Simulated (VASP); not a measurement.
A run of VASP 6.6.1 is set up as follows.

File INCAR:

```
PREC = Accurate
ENCUT = 520
EDIFF = 1E-6
ISMEAR = 0
SIGMA = 0.03
LREAL = False
LASPH = True
NELM = 60
ALGO = Normal
ISIF = 2
LWAVE = False
LCHARG = True
GGA = PS
LELF = True
LVHAR = True
NBANDS = 48
```

File KPOINTS:

```
regular mesh
0
Gamma
  9 9 3
```

POSCAR

```
Bi4Te3
1.0
   -4.4380881407      0.0000000000      0.0000000000
   -2.2190440703     -3.8434970741      0.0000000000
   -2.7738050880     -1.6014571142     13.8358172674
Bi Te
4 3
Direct
    0.1219118800      0.1219118800      0.7897314881
   -0.0925618800     -0.0925618800      0.5044685119
    0.0813724256      0.0813724256      0.0870261786
    0.6979775744      0.6979775744      0.2071738214
   -0.4853250000     -0.4853250000      0.6471000000
   -0.2627838665     -0.2627838665      0.9130012797
    0.2921338665      0.2921338665      0.3811987203
```

Potentials or basis: VASP PAW PBE potentials, release 64 (Bi_d, Te).

Run with:

```sh
$ cat potpaw_PBE.64/Bi_d/POTCAR potpaw_PBE.64/Te/POTCAR > POTCAR
$ mpirun -np 1 vasp_std > vasp.out
```

Task: Predict the band gap on the k mesh.

Result: 0.11 eV.

Task: Estimate the pressure.

Result: 0.5 GPa.

Task: What does it give for the largest force?

Result: 0.360 eV/Å.

Stress tensor (GPa, compression positive):
```
-0.04 -0.20 -0.16
-0.20  0.18 -0.09
-0.16 -0.09  1.42
```

Caveat: the cell differs from its parent crystal (the part above a cut slid along it); the PAW data sets were made with another functional, which shifts forces and pressure a little; spin-orbit coupling is left out, which moves the levels of the heavy elements. A k mesh can miss the band edges.

Run time: the PBEsol single point behind this (7 atoms in its input) took 7.2 min (wall time) on one MPI rank of Intel Xeon 6975P-C (Granite Rapids). The host was shared with other jobs, which can slow a run.
